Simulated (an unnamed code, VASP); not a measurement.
## Hf in VASP and in the unnamed code

Contents of INCAR:

```
ALGO = Normal
DIPOL = 0.5 0.5 0.500
EDIFF = 1E-6
ENCUT = 520
GGA = PE
IDIPOL = 3
ISIF = 2
ISMEAR = -1
LASPH = True
LCHARG = False
LDIPOL = True
LREAL = False
LWAVE = False
NBANDS = 39
NELM = 80
PREC = Accurate
SIGMA = 0.05
```

KPOINTS

```
k-points
0
Gamma
  13 8 1
```

POSCAR

```
Hf
1.0
    3.2031969917      0.0000000000      0.0000000000
    0.0000000000      5.0702495505      0.0000000000
    0.0000000000      0.0000000000     22.4728000000
Hf
6
Direct
    0.7500000000      0.7500000000      0.3559862753
    0.2500000000      0.2500000000      0.3971330540
    0.2500000000      0.7500000000      0.4794266106
    0.7500000000      0.2500000000      0.5205733894
    0.7500000000      0.7500000000      0.6028669460
    0.2500000000      0.2500000000      0.6440137247
```

Input for the unnamed code:

```yaml
crystal:
  lattice:
    - [3.2031969917, 0.0, 0.0]
    - [0.0, 5.0702495505, 0.0]
    - [0.0, 0.0, 22.4728]
  atoms:
    - { symbol: Hf, position: [0.75, 0.75, 0.3559862753] }
    - { symbol: Hf, position: [0.25, 0.25, 0.397133054] }
    - { symbol: Hf, position: [0.25, 0.75, 0.4794266106] }
    - { symbol: Hf, position: [0.75, 0.25, 0.5205733894] }
    - { symbol: Hf, position: [0.75, 0.75, 0.602866946] }
    - { symbol: Hf, position: [0.25, 0.25, 0.6440137247] }
kpoints:
  mp_grid: { grid: [13, 8, 1] }
scf:
  occupations: { method: fermi_dirac, width: 0.05 }
hamiltonian:
  xc: pbe
  pseudopotentials: { kind: all_electron, lapw: { basis_error: 0.001 } }
output:
  forces: true
  stress: true
  eigenvalues: true
  populations: true
  dos: { projected: true, de: 0.2, e_range: [-14, 8] }
efield:
  axis: 3
  amplitude: 0
  dipole_correction: true
```

Alike in both runs: task single point; functional PBE; k mesh 13 × 8 × 1; occupations fermi-dirac, width 0.05 eV; no spin polarisation.

|  | VASP | unnamed code |
| --- | --- | --- |
| version | VASP 6.6.1 | unnamed code |
| potentials or method | VASP PAW PBE potentials, release 64 (Hf_pv), cutoff 520 eV | all-electron LAPW, scalar-relativistic |

```csv
,VASP,unnamed code,unnamed code less VASP
rms of the force components (eV/Å),0.215,0.201,-0.0137
```

Atom by atom the forces differ by 0.015 eV/Å (rms over components). The unnamed code ran all-electron here, and VASP with PAW potentials.

Spin-orbit coupling is off throughout.

Cost of the runs:

- unnamed code: 201 s of wall time on 2 threads of an Intel Xeon 6975P-C (Granite Rapids), started by `dft run input.yaml --threads 2 --pin off --max-ram 4096MiB --backend cpu --events-out ev --progress --plain --runs-dir out`.

Each time is that of a single run on a host shared with other jobs, which can slow it. A run may also have computed things that aren't shown. The unnamed code was a development build. These times show the scale of the cost.
